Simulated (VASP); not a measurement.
# Se (P3_121) in VASP: notebook, part 2 of 2

VASP 6.6.1.

### Step 3. Electric field gradients, PBEsol (zz strain of -3 %)

Contents of INCAR:

```
SYSTEM = Se
PREC = Accurate ; ENCUT = 400
EDIFF = 1E-8 ; ISMEAR = -1
SIGMA = 0.03 ; LREAL = .FALSE.
LASPH = .TRUE. ; NELM = 120
ALGO = Normal ; ISIF = 2
LWAVE = .FALSE. ; LCHARG = .FALSE.
GGA = PS ; LEFG = .TRUE.
NBANDS = 16 ; GGA_COMPAT = .FALSE.
```

Contents of KPOINTS:

```
regular mesh
0
G
  6 6 5
  0 0 0
```

Contents of POSCAR:

```
Se
1.0
    4.3661999489      0.0000000000      0.0000000000
   -2.1830999745      3.7812400738      0.0000000000
    0.0000000000      0.0000000000      4.8049920000
Se
3
Direct
    0.2254000000      0.0000000000      0.3333333333
    0.0000000000      0.2254000000      0.6666666667
    0.7746000000      0.7746000000      0.0000000000
```

Potentials or basis: VASP PAW PBE potentials, release 64 (Se).

On the command line:

```console
> cat potpaw_PBE.64/Se/POTCAR > POTCAR
> mpirun -np 1 vasp_std > vasp.out
```

OUTCAR:

```text
SYSTEM = Se
   PREC = Accurate
   ENCUT = 400
   EDIFF = 1E-8
   ISMEAR = -1
   LREAL = .FALSE.
   LASPH = .TRUE.
   NELM = 120
   ISIF = 2
   GGA = PS

 ion  position               nearest neighbor table
   1  0.225  0.000  0.333-   3 2.34   2 2.34
   2  0.000  0.225  0.667-   3 2.34   1 2.34
   3  0.775  0.775  0.000-   1 2.34   2 2.34

  LATTYP: Found a hexagonal cell.
 ALAT       =     4.3661999489
 C/A-ratio  =     1.1004974706

  Lattice vectors:

 A1 = (   4.3661999489,   0.0000000000,   0.0000000000)
 A2 = (  -2.1830999745,   3.7812400738,   0.0000000000)
 A3 = (   0.0000000000,   0.0000000000,   4.8049920000)

Analysis of symmetry for initial positions (statically):
=====================================================================
 Subroutine PRICEL returns:
 Original cell was already a primitive cell.

 Routine SETGRP: Setting up the symmetry group for a
 hexagonal supercell.

 Subroutine GETGRP returns: Found  6 space group operations
 (whereof  2 operations were pure point group operations)
 out of a pool of 24 trial point group operations.

The static configuration has the point symmetry C_2 .
 The point group associated with its full space group is D_3 .

Analysis of symmetry for dynamics (positions and initial velocities):
=====================================================================
 Subroutine PRICEL returns:
 Original cell was already a primitive cell.

 Routine SETGRP: Setting up the symmetry group for a
 hexagonal supercell.

 Subroutine GETGRP returns: Found  6 space group operations
 (whereof  2 operations were pure point group operations)
 out of a pool of 24 trial point group operations.

The dynamic configuration has the point symmetry C_2 .
 The point group associated with its full space group is D_3 .

 Subroutine INISYM returns: Found  6 space group operations
 (whereof  2 operations are pure point group operations),
 and found     1 'primitive' translations

----------------------------------------------------------------------------------------

                                     Primitive cell

  volume of cell :      79.3287

  direct lattice vectors                    reciprocal lattice vectors
     4.366199949  0.000000000  0.000000000     0.229032113  0.132231752  0.000000000
    -2.183099975  3.781240074  0.000000000     0.000000000  0.264463504  0.000000000
     0.000000000  0.000000000  4.804992000     0.000000000  0.000000000  0.208116892

  length of vectors
     4.366199949  4.366199949  4.804992000     0.264463504  0.264463504  0.208116892

  position of ions in fractional coordinates (direct lattice)
     0.225400000  0.000000000  0.333333333
     1.000000000  0.225400000  0.666666667
     0.774600000  0.774600000  0.000000000

  ion indices of the primitive-cell ions
   primitive index   ion index
                 1           1
                 2           2
                 3           3

[... 79 lines left out ...]
   POTIM  = 0.5000    time-step for ionic-motion
   TEBEG  =    0.0;   TEEND  =   0.0 temperature during run
   PSTRESS=    0.0 pullay stress
   NELECT =      18.0000    total number of electrons
   NUPDOWN=      -1.0000    fix difference up-down
   EMIN   =  10.00;   EMAX   =-10.00  energy-range for DOS
   EFERMI =   0.00;   METHOD = LEGACY
   ISMEAR =    -1;   SIGMA  =   0.03  broadening in eV -4-tet -1-fermi 0-gaus
   EFERMI_NEDOS =   21; number of points for ismear=-14 and -15
   IALGO  =     38    algorithm
   IMIX   =      4    mixing-type and parameters
     AMIX     =   0.40;   BMIX     =  1.00
     AMIX_MAG =   1.60;   BMIX_MAG =  1.00
  volume/ion in A,a.u.               =      26.44       178.45
  Fermi-wavevector in a.u.,A,eV,Ry     =   0.998517  1.886924 13.565502  0.997036
  Thomas-Fermi vector in A             =   2.130746
   LORBIT       =      0    0 simple, 1 ext, 2 COOP (PROOUT), +10 PAW based schemes
   GGA     = PS    functional components
   LHFCALC =     F    Hartree Fock is set to
   AEXX    =    0.0000 exact exchange contribution
   IVDW    =     0    specifies the selected vdW correction
   LEPSILON=     F    determine dielectric tensor
   LRPA    =     F    only Hartree local field effects (RPA)
 non-spin polarized calculation
  energy-cutoff  :      400.00
  volume of cell :       79.33
 maximum number of plane-waves:      1461
   NGX = 15   NGY = 15   NGZ = 15

 number of electron      18.0000000 magnetization

 Free energy of the ion-electron system (eV)
  ---------------------------------------------------
  ext. energy  EPLUGINS =         0.00000000
  ---------------------------------------------------
  free energy    TOTEN  =       -11.43207728 eV

  energy without entropy =      -11.43207728  energy(sigma->0) =      -11.43207728

 E-fermi :   3.4080     XC(G=0):  -9.1564

 val. band max:        2.7984213155   @ k =  -0.1667   0.5000   0.4000
 cond. band min:       3.9620217313   @ k =   0.0000   0.0000   0.4000
 fundamental gap:      1.1636004158
 Fermi energy:         3.4079976817

 k-point     1 :       0.0000    0.0000    0.0000
  band No.  band energies     occupation
      1     -13.3109      2.00000
      2      -8.8943      2.00000
      3      -8.8943      2.00000
      4      -1.1719      2.00000
      5      -1.1158      2.00000
      6      -1.1158      2.00000
[... 433 lines left out ...]
      3      -7.3339      2.00000
      4      -2.6877      2.00000
      5      -1.8183      2.00000
      6      -1.1900      2.00000
[... 8 lines left out ...]
     15      10.8141      0.00000
     16      11.2412      0.00000

 [... further k-points ...]

------------------------ aborting loop because EDIFF is reached ----------------------------------------

  FORCE on cell =-STRESS in cart. coord.  units (eV):
  Direction    XX          YY          ZZ          XY          YZ          ZX
  --------------------------------------------------------------------------------------
  -------------------------------------------------------------------------------------
  Total        0.8264010      0.8264010      2.7115844     -0.0000000      0.0000000     -0.0000000
  in kB       16.6905596     16.6905596     54.7650105     -0.0000000      0.0000000     -0.0000000
  external PRESSURE =      29.3820433 kB  Pullay stress =       0.0000000 kB

 VOLUME and BASIS-vectors are now :
 -----------------------------------------------------------------------------
  energy-cutoff  :      400.00
  volume of cell :       79.33
      direct lattice vectors                 reciprocal lattice vectors
     4.366199949  0.000000000  0.000000000     0.229032113  0.132231752  0.000000000
    -2.183099975  3.781240074  0.000000000     0.000000000  0.264463504  0.000000000
     0.000000000  0.000000000  4.804992000     0.000000000  0.000000000  0.208116892

 POSITION                                       TOTAL-FORCE (eV/Angst)
 -----------------------------------------------------------------------------------
      0.98414      0.00000      1.60166         0.732350     -0.000000      0.000000
     -0.49207      0.85229      3.20333        -0.366175      0.634233     -0.000000
      1.69103      2.92895      0.00000        -0.366175     -0.634233     -0.000000
 -----------------------------------------------------------------------------------
    total drift:                                0.000001      0.000001      0.000000

  FREE ENERGIE OF THE ION-ELECTRON SYSTEM (eV)
  ---------------------------------------------------
  free  energy   TOTEN  =       -11.4320772830 eV

  energy  without entropy=      -11.4320772827  energy(sigma->0) =      -11.43207728

 Electric field gradients (V/A^2)
---------------------------------------------------------------------
 ion       V_xx      V_yy      V_zz      V_xy      V_xz      V_yz
---------------------------------------------------------------------
   1     161.036  -313.113   152.077    -0.001     0.000   331.733
   2    -194.575    42.498   152.077  -205.313  -287.290  -165.867
   3    -194.576    42.498   152.078   205.312   287.290  -165.867
---------------------------------------------------------------------

 Electric field gradients after diagonalization (V/A^2)
 (convention: |V_zz| > |V_xx| > |V_yy|)
----------------------------------------------------------------------
 ion       V_xx      V_yy      V_zz     asymmetry (V_yy - V_xx)/ V_zz
----------------------------------------------------------------------
   1     324.633   161.036  -485.669       0.337
   2     324.633   161.036  -485.669       0.337
   3     324.634   161.035  -485.669       0.337
----------------------------------------------------------------------

           NMR quadrupolar parameters

 Cq : quadrupolar parameter    Cq=e*Q*V_zz/h
 eta: asymmetry parameters     (V_yy - V_xx)/ V_zz
 Q  : nuclear electric quadrupole moment in mb (millibarn)
----------------------------------------------------------------------
 ion       Cq(MHz)       eta       Q (mb)
----------------------------------------------------------------------
   1      -1.174       0.337       1.000
   2      -1.174       0.337       1.000
   3      -1.174       0.337       1.000
----------------------------------------------------------------------
```

OSZICAR:

```text
N       E                     dE             d eps       ncg     rms          rms(c)
DAV:   1     0.704248534370E+02    0.70425E+02   -0.62986E+03   864   0.761E+02
DAV:   2    -0.734969721558E+01   -0.77775E+02   -0.74294E+02  1184   0.143E+02
DAV:   3    -0.115094136030E+02   -0.41597E+01   -0.41513E+01  1016   0.381E+01
DAV:   4    -0.115345354369E+02   -0.25122E-01   -0.25119E-01  1168   0.356E+00
DAV:   5    -0.115347078393E+02   -0.17240E-03   -0.17240E-03  1056   0.285E-01    0.756E+00
DAV:   6    -0.114618849102E+02    0.72823E-01   -0.34136E-02  1040   0.112E+00    0.464E+00
DAV:   7    -0.114327050410E+02    0.29180E-01   -0.70112E-02  1016   0.156E+00    0.192E-01
DAV:   8    -0.114320091555E+02    0.69589E-03   -0.71861E-03   936   0.518E-01    0.859E-02
DAV:   9    -0.114320603769E+02   -0.51221E-04   -0.23250E-04  1248   0.944E-02    0.287E-02
DAV:  10    -0.114320760181E+02   -0.15641E-04   -0.20631E-05  1024   0.294E-02    0.579E-03
DAV:  11    -0.114320773655E+02   -0.13474E-05   -0.35099E-06  1192   0.112E-02    0.298E-03
DAV:  12    -0.114320772947E+02    0.70760E-07   -0.71510E-07  1120   0.529E-03    0.678E-04
DAV:  13    -0.114320772912E+02    0.34919E-08   -0.12213E-07  1112   0.198E-03    0.333E-04
DAV:  14    -0.114320772830E+02    0.82700E-08   -0.10920E-08   856   0.648E-04
   1 F= -.11432077E+02 E0= -.11432077E+02  d E =-.259415E-09
```

stdout:

```text
POSCAR found type information on POSCAR Se
 POSCAR found :  1 types and       3 ions
 scaLAPACK will be used
 -----------------------------------------------------------------------------
|                                                                             |
|                                                                             |
|     You enforced a specific xc type in the INCAR file but a different       |
|     I HOPE YOU KNOW WHAT YOU ARE DOING!                                     |
|                                                                             |
 -----------------------------------------------------------------------------

 LDA part: xc-table for (Slater+PW92), standard interpolation
 POSCAR, INCAR and KPOINTS ok, starting setup
 FFT: planning ... GRIDC
 FFT: planning ... GRID_SOFT
 FFT: planning ... GRID
 WAVECAR not read
 entering main loop
ion   1

ion   2
     0.0000499     3.8515652     3.0189657    -2.3237097     5.2290019     2.2237022
     0.0000687     3.8515652     3.0189657    -2.3237097     5.2290019     2.2237022
     0.0000946     3.8515651     3.0189656    -2.3237097     5.2290018     2.2237022
     0.0001302     3.8515650     3.0189656    -2.3237096     5.2290017     2.2237021
[... 12 lines left out ...]
     0.0000499  -187.8635899   151.6769867  -120.3420119  -262.7122474   108.4630942
     0.0000687  -187.8590045   151.6732849  -120.3390760  -262.7058356   108.4604468
     0.0000946  -187.8515706   151.6672841  -120.3343172  -262.6954418   108.4561548
     0.0001302  -187.8395786   151.6576047  -120.3266420  -262.6786767   108.4492312
```

Run time: 26 s. Hardware: 1 thread of Intel Xeon 8481C, shared host; peak memory 0.16 GiB.

Results:

```
Free energy                             : -11.4321 eV
Pressure                                : 2.9 GPa
Largest force                           : 0.732 eV/Å
Band gap on the k mesh                  : 1.16 eV (least direct gap 1.67 eV)
Largest electric field gradient by atom : Se -485.7 V/Å²
```

Forces in eV/Å, atoms in the order of the input:
```
Se   0.732  0.000  0.000
Se  -0.366  0.634  0.000
Se  -0.366 -0.634  0.000
```

Electric field gradients, principal values (V/Å²):
```
atom    least   middle  greatest (by size)
1 Se  161.036  324.633            -485.669
2 Se  161.036  324.633            -485.669
3 Se  161.035  324.634            -485.669
```

Caveat: the cell differs from its parent crystal (zz strain of -3 %); without QUAD_EFG the Cq values of the log hold for a quadrupole moment of 1 mb, not for the nuclei; the PAW data sets were made with another functional, which shifts forces and pressure a little. A k mesh can miss the band edges.

### Step 4. Electric field gradients, PBEsol (zz strain of -3 %)

Contents of INCAR:

```
PREC = Accurate
ENCUT = 400
EDIFF = 1E-8
ISMEAR = -1
SIGMA = 0.03
LREAL = False
LASPH = True
NELM = 120
ALGO = Normal
ISIF = 2
LWAVE = False
LCHARG = False
GGA = PS
LEFG = True
NBANDS = 16
GGA_COMPAT = False
```

Contents of KPOINTS:

```
Automatic mesh
0
Gamma
  6 6 5
```

POSCAR is that of step 3.

Potentials or basis: VASP PAW PBE potentials, release 64 (Se).

On the command line:

```console
> cat potpaw_PBE.64/Se/POTCAR > POTCAR
> mpirun -np 1 vasp_std > vasp.out
```

OUTCAR:

```text
PREC = Accurate
   ENCUT = 400
   EDIFF = 1E-8
   ISMEAR = -1
   LREAL = False
   LASPH = True
   NELM = 120
   ISIF = 2
   GGA = PS

 ion  position               nearest neighbor table
   1  0.225  0.000  0.333-   3 2.34   2 2.34
   2  0.000  0.225  0.667-   3 2.34   1 2.34
   3  0.775  0.775  0.000-   1 2.34   2 2.34

  LATTYP: Found a hexagonal cell.
 ALAT       =     4.3661999489
 C/A-ratio  =     1.1004974706

  Lattice vectors:

 A1 = (   4.3661999489,   0.0000000000,   0.0000000000)
 A2 = (  -2.1830999745,   3.7812400738,   0.0000000000)
[... 674 lines left out ...]

  energy  without entropy=      -11.4320772827  energy(sigma->0) =      -11.43207728

 Electric field gradients (V/A^2)
---------------------------------------------------------------------
 ion       V_xx      V_yy      V_zz      V_xy      V_xz      V_yz
---------------------------------------------------------------------
   1     161.036  -313.113   152.077    -0.001     0.000   331.733
   2    -194.575    42.498   152.077  -205.313  -287.290  -165.867
   3    -194.576    42.498   152.078   205.312   287.290  -165.867
---------------------------------------------------------------------

 Electric field gradients after diagonalization (V/A^2)
 (convention: |V_zz| > |V_xx| > |V_yy|)
----------------------------------------------------------------------
 ion       V_xx      V_yy      V_zz     asymmetry (V_yy - V_xx)/ V_zz
----------------------------------------------------------------------
   1     324.633   161.036  -485.669       0.337
   2     324.633   161.036  -485.669       0.337
   3     324.634   161.035  -485.669       0.337
----------------------------------------------------------------------

           NMR quadrupolar parameters

 Cq : quadrupolar parameter    Cq=e*Q*V_zz/h
 eta: asymmetry parameters     (V_yy - V_xx)/ V_zz
 Q  : nuclear electric quadrupole moment in mb (millibarn)
----------------------------------------------------------------------
 ion       Cq(MHz)       eta       Q (mb)
----------------------------------------------------------------------
   1      -1.174       0.337       1.000
   2      -1.174       0.337       1.000
   3      -1.174       0.337       1.000
----------------------------------------------------------------------
```

stdout:

```text
POSCAR found type information on POSCAR Se
 POSCAR found :  1 types and       3 ions
 scaLAPACK will be used
 -----------------------------------------------------------------------------
|                                                                             |
|                                                                             |
|     You enforced a specific xc type in the INCAR file but a different       |
|     I HOPE YOU KNOW WHAT YOU ARE DOING!                                     |
|                                                                             |
 -----------------------------------------------------------------------------

 LDA part: xc-table for (Slater+PW92), standard interpolation
 POSCAR, INCAR and KPOINTS ok, starting setup
 FFT: planning ... GRIDC
 FFT: planning ... GRID_SOFT
 FFT: planning ... GRID
 WAVECAR not read
 entering main loop
ion   1

ion   2
     0.0000499     3.8515652     3.0189657    -2.3237097     5.2290019     2.2237022
     0.0000687     3.8515652     3.0189657    -2.3237097     5.2290019     2.2237022
     0.0000946     3.8515651     3.0189656    -2.3237097     5.2290018     2.2237022
     0.0001302     3.8515650     3.0189656    -2.3237096     5.2290017     2.2237021
[... 12 lines left out ...]
     0.0000499  -187.8635899   151.6769867  -120.3420119  -262.7122474   108.4630942
     0.0000687  -187.8590045   151.6732849  -120.3390760  -262.7058356   108.4604468
     0.0000946  -187.8515706   151.6672841  -120.3343172  -262.6954418   108.4561548
     0.0001302  -187.8395786   151.6576047  -120.3266420  -262.6786767   108.4492312
```

Wall time 20 s (1 thread of Intel Xeon Platinum 8259CL at 2.50GHz (Skylake/Cascade Lake), shared host); peak memory 0.16 GiB.

Results:

```
Free energy                             : -11.4321 eV
Pressure                                : 2.9 GPa
Largest force                           : 0.732 eV/Å
Band gap on the k mesh                  : 1.16 eV (least direct gap 1.67 eV)
Largest electric field gradient by atom : Se -485.7 V/Å²
```

Forces on the atoms (eV/Å):
```
Se   0.732  0.000  0.000
Se  -0.366  0.634  0.000
Se  -0.366 -0.634  0.000
```

Stress tensor (GPa, compression positive):
```
1.67 0.00 0.00
0.00 1.67 0.00
0.00 0.00 5.48
```

Electric field gradients, principal values (V/Å²):
| atom | least | middle | greatest (by size) |
| --- | --- | --- | --- |
| 1 Se | 161.036 | 324.633 | -485.669 |
| 2 Se | 161.036 | 324.633 | -485.669 |
| 3 Se | 161.035 | 324.634 | -485.669 |

Caveat: the cell differs from its parent crystal (zz strain of -3 %); without QUAD_EFG the Cq values of the log hold for a quadrupole moment of 1 mb, not for the nuclei; the PAW data sets were made with another functional, which shifts forces and pressure a little. A k mesh can miss the band edges.
